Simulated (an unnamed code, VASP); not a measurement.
## One calculation of N, two programs

```
N
1.0
     6.05843    0.00000    0.00000
     0.00000    6.05843    0.00000
     0.00000    0.00000    6.05843
N
8
Direct
  0.05240 0.05240 0.05240
  0.44760 0.94760 0.55240
  0.55240 0.44760 0.94760
  0.94760 0.55240 0.44760
  0.94760 0.94760 0.94760
  0.55240 0.05240 0.44760
  0.44760 0.55240 0.05240
  0.05240 0.44760 0.55240
```

Alike in both runs: functional PBEsol; k mesh 4 × 4 × 4; occupations gaussian, width 0.02 eV; no spin polarisation.

The unnamed code relaxed the structure, and its values are those at the end. VASP's run is a single point on that final structure, the one shown.

|  | VASP | unnamed code |
| --- | --- | --- |
| version | VASP 6.6.1 | unnamed code |
| potentials or method | VASP PAW PBE potentials, release 64 (N) | scalar-relativistic, plane waves, PAW |
| plane-wave cutoff (eV) | 520 | 420 |
| valence electrons in the cell | 40 | 40 |

VASP gave:

```
gap on the k mesh at the Fermi level (eV) : 7.60
least direct gap on the mesh (eV)         : 7.61
pressure (GPa)                            : 1.8
rms of the force components (eV/Å)        : 1.087
```

Problem. Which values does the unnamed code return?

Solution. gap on the k mesh at the Fermi level (eV): 7.65; least direct gap on the mesh (eV): 7.66; pressure (GPa): 0.0; rms of the force components (eV/Å): 0.005.

VASP's potentials were made for PBE, not for PBEsol. One of these differences is far larger than is usual between the two programs; its cause wasn't traced. With one functional, cell and mesh, what is left measures potentials, basis and numerics.

Noted on VASP's run: the standard files for N, O and F lose accuracy on very short bonds.
